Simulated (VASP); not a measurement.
# TaN (P-62m) in VASP: single point with r2SCAN

Aim: the single point of TaN with r2SCAN.

Everything below comes from runs of VASP 6.6.1. Logs are shortened: lines on timing, memory, paths and dates and some standing lists are left out, and cuts for length are marked.

## 1. The cell of the first run

Symmetry: P-62m, No. 189, hexagonal system. The conventional cell has a = 5.460 Å, b = 5.460 Å, c = 2.910 Å, α = 90.00°, β = 90.00°, γ = 120.00°. Ta (site symmetry -6) has 6 N at 2.22 Å and 2 Ta at 2.91 Å within 3.0 Å. Within 3.0 Å of Ta (site symmetry -62m) lie 3 N at 2.14 Å and 2 Ta at 2.91 Å. Within 3.0 Å of N (site symmetry m2m) lie 5 Ta at 2.14 to 2.22 Å and 6 N at 2.91 Å.

## 2. Single point, r2SCAN (strain +0.050 along x and y, +0.000 along z)

File POSCAR:

```
TaN
1.0
    5.4596113163      0.0000000000      0.0000000000
   -2.7298056581      4.7281620947      0.0000000000
    0.0000000000      0.0000000000      2.9103592740
Ta N
3 3
Direct
    0.3333333333      0.6666666667      0.5000000000
    0.6666666667      0.3333333333      0.5000000000
    0.0000000000      0.0000000000      0.0000000000
    0.3924063645      0.0000000000      0.0000000000
    0.6075936355      0.6075936355      0.0000000000
    0.0000000000      0.3924063645      0.0000000000
```

File INCAR.step1:

```
  ALGO = Normal
  EDIFF = 1E-5
  ENCUT = 660
  GGA = PE
  GGA_COMPAT = F
  ISMEAR = 0
  LASPH = T
  LCHARG = F
  LREAL = F
  LWAVE = T
  NBANDS = 33
  NELM = 120
  PREC = Accurate
  SIGMA = 0.15
```

File INCAR.step2:

```
  ALGO = Normal
  EDIFF = 1E-6
  ENCUT = 660
  GGA_COMPAT = F
  ISIF = 2
  ISMEAR = 0
  ISTART = 1
  LASPH = T
  LCHARG = T
  LELF = T
  LMIXTAU = T
  LREAL = F
  LVHAR = T
  LWAVE = F
  METAGGA = R2SCAN
  NBANDS = 33
  NELM = 120
  PREC = Accurate
  SIGMA = 0.15
```

File KPOINTS:

```
k-points
0
Gamma
  12 12 16
```

Potentials or basis: VASP PAW PBE potentials, release 64 (Ta_pv, N).

Run with:

```console
cat potpaw_PBE.64/Ta_pv/POTCAR potpaw_PBE.64/N/POTCAR > POTCAR
cp INCAR.step1 INCAR
mpirun -np 1 vasp_std > vasp.out
cp INCAR.step2 INCAR
mpirun -np 1 vasp_std > vasp.out
```

OUTCAR:

```text
EDIFF = 1E-6
   ENCUT = 660
   ISIF = 2
   ISMEAR = 0
   ISTART = 1
   LASPH = T
   LREAL = F
   METAGGA = R2SCAN
   NELM = 120
   PREC = Accurate

 ion  position               nearest neighbor table
   1  0.333  0.667  0.500-   4 2.22   4 2.22   6 2.22   6 2.22   5 2.22   5 2.22   2 3.15   2 3.15
                             2 3.15   3 3.47   3 3.47   3 3.47   3 3.47   3 3.47   3 3.47
   2  0.667  0.333  0.500-   6 2.22   6 2.22   4 2.22   4 2.22   5 2.22   5 2.22   1 3.15   1 3.15
                             1 3.15   3 3.47   3 3.47   3 3.47   3 3.47   3 3.47   3 3.47
   3  0.000  0.000  0.000-   6 2.14   4 2.14   5 2.14   2 3.47   1 3.47   1 3.47   2 3.47   1 3.47
                             1 3.47   2 3.47   2 3.47   2 3.47   2 3.47   1 3.47   1 3.47
   4  0.392  0.000  0.000-   3 2.14   1 2.22   1 2.22   2 2.22   2 2.22
   5  0.608  0.608  0.000-   3 2.14   2 2.22   2 2.22   1 2.22   1 2.22
   6  0.000  0.392  0.000-   3 2.14   2 2.22   2 2.22   1 2.22   1 2.22

  LATTYP: Found a hexagonal cell.
 ALAT       =     5.4596113163
 C/A-ratio  =     0.5330707820

  Lattice vectors:

 A1 = (   5.4596113163,   0.0000000000,   0.0000000000)
 A2 = (  -2.7298056581,   4.7281620947,   0.0000000000)
 A3 = (   0.0000000000,   0.0000000000,   2.9103592740)

Analysis of symmetry for initial positions (statically):
=====================================================================
 Subroutine PRICEL returns:
 Original cell was already a primitive cell.

 Routine SETGRP: Setting up the symmetry group for a
 hexagonal supercell.

 Subroutine GETGRP returns: Found 12 space group operations
 (whereof 12 operations were pure point group operations)
 out of a pool of 24 trial point group operations.

The static configuration has the point symmetry D_3h.

Analysis of symmetry for dynamics (positions and initial velocities):
=====================================================================
 Subroutine PRICEL returns:
 Original cell was already a primitive cell.

 Routine SETGRP: Setting up the symmetry group for a
 hexagonal supercell.

 Subroutine GETGRP returns: Found 12 space group operations
 (whereof 12 operations were pure point group operations)
 out of a pool of 24 trial point group operations.

The dynamic configuration has the point symmetry D_3h.

 Subroutine INISYM returns: Found 12 space group operations
 (whereof 12 operations are pure point group operations),
 and found     1 'primitive' translations

----------------------------------------------------------------------------------------

                                     Primitive cell

  volume of cell :      75.1278

  direct lattice vectors                    reciprocal lattice vectors
     5.459611316  0.000000000  0.000000000     0.183163222  0.105749336  0.000000000
    -2.729805658  4.728162095  0.000000000     0.000000000  0.211498671  0.000000000
     0.000000000  0.000000000  2.910359274     0.000000000  0.000000000  0.343600190

  length of vectors
     5.459611316  5.459611316  2.910359274     0.211498671  0.211498671  0.343600190

  position of ions in fractional coordinates (direct lattice)
     0.333333333  0.666666667  0.500000000
     0.666666667  0.333333333  0.500000000
     0.000000000  0.000000000  0.000000000
     0.392406364  0.000000000  0.000000000
     0.607593636  0.607593636  0.000000000
     0.000000000  0.392406364  0.000000000

  ion indices of the primitive-cell ions
   primitive index   ion index
                 1           1
                 2           2
                 3           3
                 4           4
                 5           5
                 6           6

----------------------------------------------------------------------------------------

 KPOINTS: k-points

Automatic generation of k-mesh.
 Grid dimensions read from file:
 generate k-points for:   12   12   16

 Generating k-lattice:

  Cartesian coordinates                     Fractional coordinates (reciprocal lattice)
     0.015263602  0.008812445  0.000000000     0.083333333 -0.000000000  0.000000000
     0.000000000  0.017624889  0.000000000     0.000000000  0.083333333  0.000000000
     0.000000000  0.000000000  0.021475012     0.000000000  0.000000000  0.062500000

  Length of vectors
     0.017624889  0.017624889  0.021475012

  Shift w.r.t. Gamma in fractional coordinates (k-lattice)
     0.000000000  0.000000000  0.000000000

 Subroutine IBZKPT returns following result:
 ===========================================

 Found    171 irreducible k-points:

 Following reciprocal coordinates:
            Coordinates               Weight
  0.000000  0.000000  0.000000      1.000000
  0.083333  0.000000  0.000000      6.000000
  0.166667 -0.000000  0.000000      6.000000
  0.250000  0.000000  0.000000      6.000000
  0.333333  0.000000  0.000000      6.000000
  0.416667  0.000000  0.000000      6.000000
[... 16 lines left out ...]
  0.250000  0.000000  0.062500     12.000000
  0.333333  0.000000  0.062500     12.000000
 [... further k-points ...]
   k-points           NKPTS =    171   k-points in BZ     NKDIM =    171   number of bands    NBANDS=     33
   number of dos      NEDOS =    301   number of ions     NIONS =      6
   total plane-waves  NPLWV =  55296
   dimension x,y,z NGX =    48 NGY =   48 NGZ =   24
   dimension x,y,z NGXF=    96 NGYF=   96 NGZF=   48
   ions per type =               3   3
   NGX,Y,Z   is equivalent  to a cutoff of  14.62, 14.62, 13.71 a.u.
   NGXF,Y,Z  is equivalent  to a cutoff of  29.23, 29.23, 27.42 a.u.
 SYSTEM =  unknown system
   PREC   = accura    normal or accurate (medium, high low for compatibility)
   ISTART =      1    job   : 0-new  1-cont  2-samecut
   ICHARG =      0    charge: 1-file 2-atom 10-const
   ISPIN  =      1    spin polarized calculation?
   LNONCOLLINEAR =      F non collinear calculations
   LSORBIT =      F    spin-orbit coupling
   LASPH  =      T    aspherical Exc in radial PAW
   ENCUT  =  660.0 eV  48.51 Ry    6.96 a.u.  11.44 11.44  6.10*2*pi/ulx,y,z
   NELM   =    120;   NELMIN=  2; NELMDL=  0     # of ELM steps
   EDIFF  = 0.1E-05   stopping-criterion for ELM
   LREAL  =      F    real-space projection
   EDIFFG = 0.1E-04   stopping-criterion for IOM
   NSW    =      0    number of steps for IOM
   IBRION =     -1    ionic relax: 0-MD 1-quasi-New 2-CG
   NFREE  =      0    steps in history (QN), initial steepest desc. (CG)
   ISIF   =      2    stress and relaxation
   ISYM   =      2    0-nonsym 1-usesym 2-fastsym
   POTIM  = 0.5000    time-step for ionic-motion
   TEBEG  =    0.0;   TEEND  =   0.0 temperature during run
   PSTRESS=    0.0 pullay stress
   NELECT =      48.0000    total number of electrons
   NUPDOWN=      -1.0000    fix difference up-down
   EMIN   =  10.00;   EMAX   =-10.00  energy-range for DOS
   EFERMI =   0.00;   METHOD = LEGACY
   ISMEAR =     0;   SIGMA  =   0.15  broadening in eV -4-tet -1-fermi 0-gaus
   EFERMI_NEDOS =   21; number of points for ismear=-14 and -15
   IALGO  =     38    algorithm
   IMIX   =      4    mixing-type and parameters
     AMIX     =   0.40;   BMIX     =  1.00
     AMIX_MAG =   1.60;   BMIX_MAG =  1.00
  volume/ion in A,a.u.               =      12.52        84.50
  Fermi-wavevector in a.u.,A,eV,Ry     =   1.410008  2.664529 27.050063  1.988124
  Thomas-Fermi vector in A             =   2.532006
   LORBIT       =      0    0 simple, 1 ext, 2 COOP (PROOUT), +10 PAW based schemes
   METAGGA = R2SCAN    functional components
   LHFCALC =     F    Hartree Fock is set to
   AEXX    =    0.0000 exact exchange contribution
   IVDW    =     0    specifies the selected vdW correction
   LEPSILON=     F    determine dielectric tensor
   LRPA    =     F    only Hartree local field effects (RPA)
 non-spin polarized calculation
 Gauss-broadening in eV      SIGMA  =   0.15
  energy-cutoff  :      660.00
  volume of cell :       75.13
 maximum number of plane-waves:      2946
 NGX is ok and might be reduce to    48

 number of electron      47.9999996 magnetization

 Free energy of the ion-electron system (eV)
  ---------------------------------------------------
  ext. energy  EPLUGINS =         0.00000000
  ---------------------------------------------------
  free energy    TOTEN  =      -180.62125103 eV

  energy without entropy =     -180.61498664  energy(sigma->0) =     -180.61811883

 E-fermi :   7.3012     XC(G=0): -13.3811

 val. band max:        7.2938287937   @ k =   0.1667   0.0833   0.1250
 cond. band min:       7.3082584782   @ k =   0.2500   0.0000   0.3750
 fundamental gap:      0.0144296845
 Fermi energy:         7.3011931322

 k-point     1 :       0.0000    0.0000    0.0000
  band No.  band energies     occupation
      1     -30.3555      2.00000
      2     -30.3555      2.00000
      3     -30.1078      2.00000
      4     -30.1078      2.00000
      5     -29.8739      2.00000
      6     -29.8126      2.00000
[... 25 lines left out ...]
     32      10.3914      0.00000
     33      10.3914      0.00000

 k-point     2 :       0.0833    0.0000    0.0000
  band No.  band energies     occupation
      1     -30.3585      2.00000
      2     -30.3537      2.00000
      3     -30.1078      2.00000
      4     -30.1046      2.00000
      5     -29.8729      2.00000
      6     -29.8135      2.00000
[... 25 lines left out ...]
     32      10.3750      0.00000
     33      10.4361      0.00000

 k-point     3 :       0.1667   -0.0000    0.0000
  band No.  band energies     occupation
      1     -30.3663      2.00000
      2     -30.3474      2.00000
      3     -30.1096      2.00000
      4     -30.0962      2.00000
      5     -29.8701      2.00000
      6     -29.8162      2.00000
[... 25 lines left out ...]
     32      10.3249      0.00000
     33      10.5613      0.00000

 k-point     4 :       0.2500    0.0000    0.0000
  band No.  band energies     occupation
      1     -30.3762      2.00000
      2     -30.3350      2.00000
      3     -30.1177      2.00000
      4     -30.0854      2.00000
      5     -29.8658      2.00000
      6     -29.8203      2.00000
[... 25 lines left out ...]
     32      10.2396      0.00000
     33      10.7445      0.00000

 k-point     5 :       0.3333    0.0000    0.0000
  band No.  band energies     occupation
      1     -30.3854      2.00000
      2     -30.3165      2.00000
      3     -30.1339      2.00000
      4     -30.0752      2.00000
      5     -29.8606      2.00000
      6     -29.8254      2.00000
[... 604 lines left out ...]
 k-point    22 :       0.1667   -0.0000    0.0625
  band No.  band energies     occupation
      1     -30.3612      2.00000
      2     -30.3425      2.00000
      3     -30.1057      2.00000
      4     -30.0921      2.00000
      5     -29.9026      2.00000
      6     -29.8459      2.00000
[... 25 lines left out ...]
     32      10.2917      0.00000
     33      10.4899      0.00000

 k-point    23 :       0.2500    0.0000    0.0625
  band No.  band energies     occupation
      1     -30.3709      2.00000
      2     -30.3301      2.00000
      3     -30.1140      2.00000
      4     -30.0816      2.00000
      5     -29.8985      2.00000
      6     -29.8502      2.00000
[... 25 lines left out ...]
     32      10.3399      0.00000
     33      10.6913      0.00000

 k-point    24 :       0.3333    0.0000    0.0625
  band No.  band energies     occupation
      1     -30.3800      2.00000
      2     -30.3117      2.00000
      3     -30.1303      2.00000
      4     -30.0716      2.00000
      5     -29.8932      2.00000
      6     -29.8556      2.00000
[... 25 lines left out ...]
     32      10.6994      0.00000
     33      10.9332      0.00000

 [... further k-points ...]

------------------------ aborting loop because EDIFF is reached ----------------------------------------

  FORCE on cell =-STRESS in cart. coord.  units (eV):
  Direction    XX          YY          ZZ          XY          YZ          ZX
  --------------------------------------------------------------------------------------
  -------------------------------------------------------------------------------------
  Total      -14.4613994    -14.4613994     -5.4543556     -0.0000000     -0.0000000     -0.0000000
  in kB     -308.4041525   -308.4041525   -116.3197196     -0.0000000     -0.0000000     -0.0000000
  external PRESSURE =    -244.3760082 kB  Pullay stress =       0.0000000 kB

 VOLUME and BASIS-vectors are now :
 -----------------------------------------------------------------------------
  energy-cutoff  :      660.00
  volume of cell :       75.13
      direct lattice vectors                 reciprocal lattice vectors
     5.459611316  0.000000000  0.000000000     0.183163222  0.105749336  0.000000000
    -2.729805658  4.728162095  0.000000000     0.000000000  0.211498671  0.000000000
     0.000000000  0.000000000  2.910359274     0.000000000  0.000000000  0.343600190

 POSITION                                       TOTAL-FORCE (eV/Angst)
 -----------------------------------------------------------------------------------
     -0.00000      3.15211      1.45518         0.000000     -0.000000      0.000000
      2.72981      1.57605      1.45518         0.000000     -0.000000      0.000000
      0.00000      0.00000      0.00000         0.000000     -0.000000      0.000000
      2.14239      0.00000      0.00000        -0.424523     -0.000000     -0.000000
      1.65861      2.87280      0.00000         0.212261      0.367647      0.000000
     -1.07119      1.85536      0.00000         0.212261     -0.367647      0.000000
 -----------------------------------------------------------------------------------
    total drift:                                0.000000      0.000001     -0.000000

  FREE ENERGIE OF THE ION-ELECTRON SYSTEM (eV)
  ---------------------------------------------------
  free  energy   TOTEN  =      -180.6212510264 eV

  energy  without entropy=     -180.6149866428  energy(sigma->0) =     -180.61811883
```

Run time: 18 min. Hardware: 1 thread of AMD EPYC 9R45 (Zen 5), shared host; peak memory 0.55 GiB.

Results:

* Free energy: -180.6213 eV
* Pressure: -24.4 GPa
* Largest force: 0.425 eV/Å
* Band gap on the k mesh: zero (bands 24 and 25 overlap by 2.83 eV)

Forces in eV/Å, atoms in the order of the input:
```
Ta   0.000  0.000  0.000
Ta   0.000  0.000  0.000
Ta   0.000  0.000  0.000
N   -0.425  0.000  0.000
N    0.212  0.368  0.000
N    0.212 -0.368  0.000
```

Stress tensor (GPa, compression positive):
```
-30.84   0.00   0.00
  0.00 -30.84   0.00
  0.00   0.00 -11.63
```

Caveat: the cell differs from its parent crystal (strain +0.050 along x and y, +0.000 along z); the stress differs along the axes, from -31 to -12 GPa; the PAW data sets were made with another functional, which shifts forces and pressure a little; spin-orbit coupling is left out, which moves the levels of the heavy elements.
